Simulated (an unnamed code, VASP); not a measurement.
**Two plane-wave programs on Pb**

Contents of INCAR:

```
ALGO = Fast
EDIFF = 1E-6
ENCUT = 520
GGA = PS
ISIF = 2
ISMEAR = 0
LASPH = True
LCHARG = True
LELF = True
LREAL = False
LVHAR = True
LWAVE = False
NBANDS = 13
NELM = 100
PREC = Accurate
SIGMA = 0.15
```

Contents of KPOINTS:

```
k-points
0
Gamma
  16 16 16
```

The input POSCAR:

```
Pb
1.0
    0.0000000000      2.3586590000      2.4698000000
    2.5809410000      0.0000000000      2.4698000000
    2.5809410000      2.3586590000      0.0000000000
Pb
1
Direct
    0.0000000000      0.0000000000      0.0000000000
```

Input for the unnamed code:

```yaml
crystal:
  lattice:
    - [0.0, 2.358659, 2.4698]
    - [2.580941, 0.0, 2.4698]
    - [2.580941, 2.358659, 0.0]
  atoms:
    - { symbol: Pb, position: [0.0, 0.0, 0.0] }
basis:
  ecutwfc: 420
kpoints:
  mp_grid: { grid: [16, 16, 16] }
hamiltonian:
  xc: pbesol
scf:
  occupations: { method: gaussian, width: 0.15 }
output:
  forces: true
  stress: true
  eigenvalues: true
```

Change from the starting cell: strain +0.0450 x Voigt [1, -1, 0, 0, 0, 0], atoms carried along.

Alike in both runs: task single point; functional PBEsol; k mesh 16 × 16 × 16; occupations gaussian, width 0.15 eV; no spin polarisation.

|  | VASP | unnamed code |
| --- | --- | --- |
| version | VASP 6.6.1 | unnamed code |
| potentials or method | VASP PAW PBE potentials, release 64 (Pb_d) | scalar-relativistic, plane waves, PAW |
| plane-wave cutoff (eV) | 520 | 420 |
| valence electrons in the cell | 14 | 14 |

```csv
,VASP,unnamed code,unnamed code less VASP
gap on the k mesh at the Fermi level (eV),none,none,-
pressure (GPa),-0.1,-0.1,+0.03
"traceless stress, the component that is largest in VASP (GPa)",0.69,0.69,-0.001
```

VASP's potentials were made for PBE, not for PBEsol. A gap of «none» marks a metal or a gap that the smearing closes. With one functional, cell and mesh, what is left measures potentials, basis and numerics.

Neither program's run includes spin-orbit coupling.

How long it took:

- unnamed code: 11 s of wall time on 1 thread of an Arm Neoverse V1, started by `dft run input.yaml --threads 1 --pin off --max-ram 2560MiB --backend cpu --events-out ev --progress --plain --runs-dir out`.

Each time is that of a single run on a host shared with other jobs, which can slow it. A run may also have computed things that aren't shown. The unnamed code was a development build. These times show the scale of the cost.
